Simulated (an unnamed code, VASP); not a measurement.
**One calculation of Ge, two programs**

```
Ge
1.0
     0.00000    2.88439    2.88439
     2.88439    0.00000    2.88439
     2.88439    2.88439    0.00000
Ge
2
Direct
  0.75000 0.75000 0.75000
  0.50000 0.50000 0.50000
```

Alike in both runs: task single point; functional HSE06; k mesh 6 × 6 × 6; occupations fermi-dirac, width 0.05 eV; no spin polarisation.

```csv
,VASP,unnamed code
version,VASP 6.6.1,unnamed code
potentials or method,"VASP PAW PBE potentials, release 64 (Ge_d)",unnamed-code PAW
plane-wave cutoff (eV),520,420
valence electrons in the cell,28,28
```

The unnamed code gave:

```
gap on the k mesh at the Fermi level (eV) : 0.26
least direct gap on the mesh (eV)         : 0.26
pressure (GPa)                            : -2.9
```

What did VASP give for the same quantities?

gap on the k mesh at the Fermi level (eV): 0.28; least direct gap on the mesh (eV): 0.28; pressure (GPa): -2.9.

The functional is the same, so the differences come from potentials, cutoffs and numerics.

Cost of the runs:

- unnamed code: 15 s of wall time on 1 NVIDIA H100 GPU, with 2 threads of an AMD EPYC 7R13 (Zen 3).

Each time is that of a single run on a shared host, so it is rough. A time includes anything else that the run computed. The unnamed code was a development build.
